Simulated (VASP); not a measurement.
# MoS2 in VASP: single point with r2SCAN+rVV10

Aim: the single point of MoS2 with r2SCAN+rVV10.

All numbers are computed with VASP 6.6.1; they aren't measurements. Logs are shortened: lines on timing, memory, paths and dates and some standing lists are left out, and cuts for length are marked.

### 1 The cell of the first run

The cell holds a slab with vacuum, 3 atoms: a = 3.205 Å, b = 3.205 Å, c = 24.520 Å, α = 90.00°, β = 90.00°, γ = 120.00°.

### 2 Single point, r2SCAN+rVV10

The input, POSCAR:

```
MoS2
1.0
    3.2045863062      0.0000000000      0.0000000000
   -1.6022931531      2.7752531498      0.0000000000
    0.0000000000      0.0000000000     24.5200000000
S Mo
2 1
Direct
    0.6666666667      0.3333333333      0.3082554476
    0.6666666667      0.3333333333      0.4343359458
    0.3333333333      0.6666666667      0.3712788866
```

The input, INCAR.step1:

```
PREC     = Accurate       # precision mode
ENCUT    = 440            # plane-wave cutoff, eV
ISMEAR   = 0              # smearing method
SIGMA    = 0.04           # smearing width, eV
LREAL    = F              # projectors in reciprocal space
LASPH    = T              # aspherical terms in the spheres
NELM     = 120            # most SCF steps
LDIPOL   = T            
IDIPOL   = 3            
DIPOL    = 0.5 0.5 0.371
NBANDS   = 20             # bands
GGA      = PE             # functional
ALGO     = Normal         # electronic algorithm
EDIFF    = 1E-5           # SCF threshold, eV
LWAVE    = T              # write WAVECAR
LCHARG   = F              # write CHGCAR
GGA_COMPAT= F            
NELMDL   = -8
```

The input, INCAR.step2:

```
PREC     = Accurate       # precision mode
ENCUT    = 440            # plane-wave cutoff, eV
EDIFF    = 1E-6           # SCF threshold, eV
ISMEAR   = 0              # smearing method
SIGMA    = 0.04           # smearing width, eV
LREAL    = F              # projectors in reciprocal space
LASPH    = T              # aspherical terms in the spheres
NELM     = 120            # most SCF steps
ALGO     = Normal         # electronic algorithm
ISIF     = 2              # what is computed and relaxed
LWAVE    = F              # write WAVECAR
LCHARG   = F              # write CHGCAR
LDIPOL   = T            
IDIPOL   = 3            
DIPOL    = 0.5 0.5 0.371
METAGGA  = R2SCAN         # meta-GGA
LMIXTAU  = T            
LUSE_VDW = T            
IVDW_NL  = 2            
BPARAM   = 11.95        
CPARAM   = 0.0093       
NBANDS   = 20             # bands
ISTART   = 1            
GGA_COMPAT= F
```

The input, KPOINTS:

```
regular mesh
0
Gamma
  12 12 1
```

Potentials or basis: VASP PAW PBE potentials, release 64 (S, Mo_sv).

Command:

```sh
$ cat potpaw_PBE.64/S/POTCAR potpaw_PBE.64/Mo_sv/POTCAR > POTCAR
$ cp INCAR.step1 INCAR
$ mpirun -np 1 vasp_std > vasp.out
$ cp INCAR.step2 INCAR
$ mpirun -np 1 vasp_std > vasp.out
```

OUTCAR:

```text
PREC = Accurate
   ENCUT = 440
   EDIFF = 1E-6
   ISMEAR = 0
   LREAL = F
   LASPH = T
   NELM = 120
   ISIF = 2
   METAGGA = R2SCAN
   IVDW_NL = 2
   BPARAM = 11.95
   ISTART = 1

 ion  position               nearest neighbor table
   1  0.667  0.333  0.308-   3 2.41   3 2.41   3 2.41
   2  0.667  0.333  0.434-   3 2.41   3 2.41   3 2.41
   3  0.333  0.667  0.371-   1 2.41   1 2.41   1 2.41   2 2.41   2 2.41   2 2.41

  LATTYP: Found a hexagonal cell.
 ALAT       =     3.2045863062
 C/A-ratio  =     7.6515336637

  Lattice vectors:

 A1 = (   3.2045863062,   0.0000000000,   0.0000000000)
 A2 = (  -1.6022931531,   2.7752531498,   0.0000000000)
 A3 = (   0.0000000000,   0.0000000000,  24.5200000000)

Analysis of symmetry for initial positions (statically):
=====================================================================
 Subroutine PRICEL returns:
 Original cell was already a primitive cell.

 Routine SETGRP: Setting up the symmetry group for a
 hexagonal supercell.

 Subroutine GETGRP returns: Found  6 space group operations
 (whereof  6 operations were pure point group operations)
 out of a pool of 24 trial point group operations.

The static configuration has the point symmetry C_3v.

Analysis of symmetry for dynamics (positions and initial velocities):
=====================================================================
 Subroutine PRICEL returns:
 Original cell was already a primitive cell.

 Routine SETGRP: Setting up the symmetry group for a
 hexagonal supercell.

 Subroutine GETGRP returns: Found  6 space group operations
 (whereof  6 operations were pure point group operations)
 out of a pool of 24 trial point group operations.

The dynamic configuration has the point symmetry C_3v.

 Subroutine INISYM returns: Found  6 space group operations
 (whereof  6 operations are pure point group operations),
 and found     1 'primitive' translations

----------------------------------------------------------------------------------------

                                     Primitive cell

  volume of cell :     218.0696

  direct lattice vectors                    reciprocal lattice vectors
     3.204586306  0.000000000  0.000000000     0.312052760  0.180163745  0.000000000
    -1.602293153  2.775253150  0.000000000     0.000000000  0.360327489  0.000000000
[... 82 lines left out ...]
   LREAL  =      F    real-space projection
   EDIFFG = 0.1E-04   stopping-criterion for IOM
   NSW    =      0    number of steps for IOM
   IBRION =     -1    ionic relax: 0-MD 1-quasi-New 2-CG
   NFREE  =      0    steps in history (QN), initial steepest desc. (CG)
   ISIF   =      2    stress and relaxation
   ISYM   =      2    0-nonsym 1-usesym 2-fastsym
   POTIM  = 0.5000    time-step for ionic-motion
   TEBEG  =    0.0;   TEEND  =   0.0 temperature during run
   PSTRESS=    0.0 pullay stress
   NELECT =      26.0000    total number of electrons
   NUPDOWN=      -1.0000    fix difference up-down
   EMIN   =  10.00;   EMAX   =-10.00  energy-range for DOS
   EFERMI =   0.00;   METHOD = LEGACY
   ISMEAR =     0;   SIGMA  =   0.04  broadening in eV -4-tet -1-fermi 0-gaus
   EFERMI_NEDOS =   21; number of points for ismear=-14 and -15
   IALGO  =     38    algorithm
   IMIX   =      4    mixing-type and parameters
     AMIX     =   0.40;   BMIX     =  1.00
     AMIX_MAG =   1.60;   BMIX_MAG =  1.00
  volume/ion in A,a.u.               =      72.69       490.54
  Fermi-wavevector in a.u.,A,eV,Ry     =   0.805751  1.522649  8.833377  0.649235
  Thomas-Fermi vector in A             =   1.914055
   LORBIT       =      0    0 simple, 1 ext, 2 COOP (PROOUT), +10 PAW based schemes
   METAGGA = R2SCAN    functional components
   LHFCALC =     F    Hartree Fock is set to
   AEXX    =    0.0000 exact exchange contribution
   IVDW_NL    =     2    kernel type
   BPARAM     =11.9500
   IVDW    =     0    specifies the selected vdW correction
   LEPSILON=     F    determine dielectric tensor
   LRPA    =     F    only Hartree local field effects (RPA)
 non-spin polarized calculation
 Gauss-broadening in eV      SIGMA  =   0.04
  energy-cutoff  :      440.00
  volume of cell :      218.07
 maximum number of plane-waves:      4643
 NGX is ok and might be reduce to    24
   NGX = 11   NGY = 11   NGZ = 83

 number of electron      26.0000000 magnetization

 dipolmoment           0.000000      0.000000     -0.000027 electrons x Angstroem

 Free energy of the ion-electron system (eV)
  ---------------------------------------------------
  ext. energy  EPLUGINS =         0.00000000
  ---------------------------------------------------
  free energy    TOTEN  =       -44.34177419 eV

  energy without entropy =      -44.34177419  energy(sigma->0) =      -44.34177419

 E-fermi :  -2.5116     XC(G=0):  -3.1330

 val. band max:       -2.8969114698   @ k =   0.0000   0.0000   0.0000
 cond. band min:      -1.3622898723   @ k =   0.3333   0.3333   0.0000
 fundamental gap:      1.5346215975
 Fermi energy:        -2.5116046039

 k-point     1 :       0.0000    0.0000    0.0000
  band No.  band energies     occupation
      1     -65.8392      2.00000
      2     -39.2394      2.00000
      3     -39.0552      2.00000
      4     -39.0552      2.00000
      5     -17.7488      2.00000
      6     -16.3335      2.00000
[... 426 lines left out ...]
     19       5.1383      0.00000
     20       7.1925      0.00000

------------------------ aborting loop because EDIFF is reached ----------------------------------------

 vacuum level on the upper side and lower side of the slab       (xc-potential included)         0.071         0.071

  FORCE on cell =-STRESS in cart. coord.  units (eV):
  Direction    XX          YY          ZZ          XY          YZ          ZX
  --------------------------------------------------------------------------------------
  -------------------------------------------------------------------------------------
  Total       -0.9544274     -0.9544274     -0.0319640      0.0000000      0.0000000      0.0000000
  in kB       -7.0122670     -7.0122670     -0.2348422      0.0000000      0.0000000      0.0000000
  external PRESSURE =      -4.7531254 kB  Pullay stress =       0.0000000 kB

 VOLUME and BASIS-vectors are now :
 -----------------------------------------------------------------------------
  energy-cutoff  :      440.00
  volume of cell :      218.07
      direct lattice vectors                 reciprocal lattice vectors
     3.204586306  0.000000000  0.000000000     0.312052760  0.180163745  0.000000000
    -1.602293153  2.775253150  0.000000000     0.000000000  0.360327489  0.000000000
     0.000000000  0.000000000 24.520000000     0.000000000  0.000000000  0.040783034

 POSITION                                       TOTAL-FORCE (eV/Angst)
 -----------------------------------------------------------------------------------
      1.60229      0.92508      7.55842         0.000000     -0.000000     -0.013817
      1.60229      0.92508     10.64992        -0.000000      0.000000      0.001707
     -0.00000      1.85017      9.10376        -0.000000      0.000000      0.012110
 -----------------------------------------------------------------------------------
    total drift:                               -0.000001     -0.000000     -0.000998

  FREE ENERGIE OF THE ION-ELECTRON SYSTEM (eV)
  ---------------------------------------------------
  free  energy   TOTEN  =       -44.3417741882 eV

  energy  without entropy=      -44.3417741882  energy(sigma->0) =      -44.34177419

 vacuum level on the upper side and lower side of the slab         3.244         3.244
```

OUTCAR.step1:

```text
PREC = Accurate
   ENCUT = 440
   ISMEAR = 0
   LREAL = F
   LASPH = T
   NELM = 120
   GGA = PE
[... 661 lines left out ...]
      1.60229      0.92508     10.64992         0.000000     -0.000000      0.178733
     -0.00000      1.85017      9.10376        -0.000000      0.000000      0.011905
 -----------------------------------------------------------------------------------
    total drift:                                0.000000     -0.000000     -0.001159

  FREE ENERGIE OF THE ION-ELECTRON SYSTEM (eV)
  ---------------------------------------------------
  free  energy   TOTEN  =       -21.8460636215 eV

  energy  without entropy=      -21.8460636215  energy(sigma->0) =      -21.84606362

 vacuum level on the upper side and lower side of the slab         3.132         3.133
```

OSZICAR.step1:

```text
N       E                     dE             d eps       ncg     rms          rms(c)
DAV:   1     0.136640016205E+03    0.13664E+03   -0.12582E+04  1056   0.886E+02
DAV:   2    -0.126354665713E+02   -0.14928E+03   -0.14646E+03  1044   0.206E+02
DAV:   3    -0.232466981703E+02   -0.10611E+02   -0.10543E+02  1024   0.504E+01
[... 15 lines left out ...]
DAV:  19    -0.218459771473E+02   -0.97502E-04   -0.77600E-06   756   0.140E-02    0.420E-03
DAV:  20    -0.218460127847E+02   -0.35637E-04   -0.12795E-06   616   0.620E-03    0.148E-03
DAV:  21    -0.218460444135E+02   -0.31629E-04   -0.15900E-06   676   0.431E-03    0.195E-03
DAV:  22    -0.218460555736E+02   -0.11160E-04   -0.23204E-07   568   0.223E-03    0.119E-03
DAV:  23    -0.218460636215E+02   -0.80479E-05   -0.29533E-07   584   0.135E-03
   1 F= -.21846064E+02 E0= -.21846064E+02  d E =-.790274E-12
```

Run time: 6.7 min. Hardware: 1 thread of Intel Xeon Platinum 8559C (Emerald Rapids), shared host; peak memory 0.68 GiB.

What came out:

```
Free energy            : -44.3418 eV
Largest force          : 0.014 eV/Å
Band gap on the k mesh : 1.53 eV (least direct gap 1.70 eV)
```

Forces in eV/Å, atoms in the order of the input:
```
S    0.000  0.000 -0.014
S    0.000  0.000  0.002
Mo   0.000  0.000  0.012
```

Caveat: the PAW data sets were made with another functional, which shifts forces and pressure a little.
